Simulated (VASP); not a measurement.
# Au: single point with LDA

The system is Au.

```
Au
1.0
     0.00000    2.02413    2.02413
     2.02413    0.00000    2.02413
     2.02413    2.02413    0.00000
Au
1
Direct
  0.00000 0.00000 0.00000
```

```yaml
Program: VASP 6.6.1
Task: single point
Functional: LDA
Potentials_or_basis: VASP PAW LDA potentials, release 64 (Au)
Cutoff: 500 eV
k_mesh: 18 × 18 × 18
Occupations: gaussian, width 0.1 eV
Spin: no spin polarisation
Dipole_correction: no
Further_INCAR_settings: ALGO = Normal; EDIFF = 1e-06; NBANDS = 12
```

```yaml
Pressure: 0.5 GPa
Band_gap_on_the_k_mesh: zero (an odd number of electrons rules out a gap without spin polarisation)
```

Levels at points of the mesh, in eV from the Fermi level:
| k point | band 2 | band 3 | band 4 | band 5 | band 6 | band 7 | band 8 | band 9 | band 10 | band 11 |
| --- | --- | --- | --- | --- | --- | --- | --- | --- | --- | --- |
| (0.00, 0.00, 0.00) | -4.84 | -4.84 | -4.84 | -3.22 | -3.22 | 14.47 | 18.58 | 18.58 | 18.58 | 23.69 |
| (0.50, 0.00, 0.00) | -4.87 | -4.87 | -1.96 | -1.96 | -1.11 | 3.22 | 13.93 | 17.24 | 17.24 | 25.36 |
| (0.50, 0.50, 0.00) | -7.00 | -2.00 | -1.62 | -1.62 | 0.91 | 5.99 | 10.02 | 10.02 | 17.57 | 20.26 |

It took 18 s on 1 thread of Intel Xeon 8481C, with other jobs on the host, peak memory 0.16 GiB.

Caveat: spin-orbit coupling is left out, which moves the levels of the heavy elements.
